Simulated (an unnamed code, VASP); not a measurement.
# HfO2: VASP beside the unnamed code

```xyz
6
Lattice="3.5580 0.0000 0.0000 0.0000 3.5580 0.0000 0.0000 0.0000 5.1719" Properties=species:S:1:pos:R:3 pbc="T T T"
Hf    1.9091    1.7790    2.5113
Hf    0.0000    0.0000    0.0000
O     0.0000    1.7790    3.6059
O     1.7790    0.0000    4.1519
O     1.7790    0.0000    1.5660
O     0.0000    1.7790    1.0199
```

Alike in both runs: task single point; functional PBE; k mesh 6 × 6 × 6; occupations gaussian, width 0.05 eV; no spin polarisation.

```csv
,VASP,unnamed code
version,VASP 6.6.1,unnamed code
potentials or method,"VASP PAW PBE potentials, release 64 (Hf_pv, O)","scalar-relativistic, plane waves, PAW"
plane-wave cutoff (eV),520,420
valence electrons in the cell,44,76
```

```tsv
	VASP	unnamed code	unnamed code less VASP
gap on the k mesh at the Fermi level (eV)	4.53	4.55	+0.020
least direct gap on the mesh (eV)	4.62	4.64	+0.017
pressure (GPa)	8.0	11.4	+3.44
traceless stress, the component that is largest in VASP (GPa)	3.38	3.38	+0.002
rms of the force components (eV/Å)	0.607	0.618	+0.0110
```

Atom by atom the forces differ by 0.023 eV/Å (rms over components). VASP's potentials hold 44 valence electrons a cell and the unnamed code's 76, so a difference there can come from the potentials and not from the codes.

Spin-orbit coupling is off throughout.

Cost of the runs:

- unnamed code: 19 s of wall time on 2 threads of an Intel Xeon at 2.5 GHz (Skylake/Cascade Lake), started by `dft run input.yaml --threads 2 --pin off --max-ram 5120MiB --backend cpu --events-out ev --progress --plain --runs-dir out`.

Each run was timed once on a host shared with other jobs, which can slow it. A time includes anything else that the run computed. The unnamed code was a development build. These times show the scale of the cost.
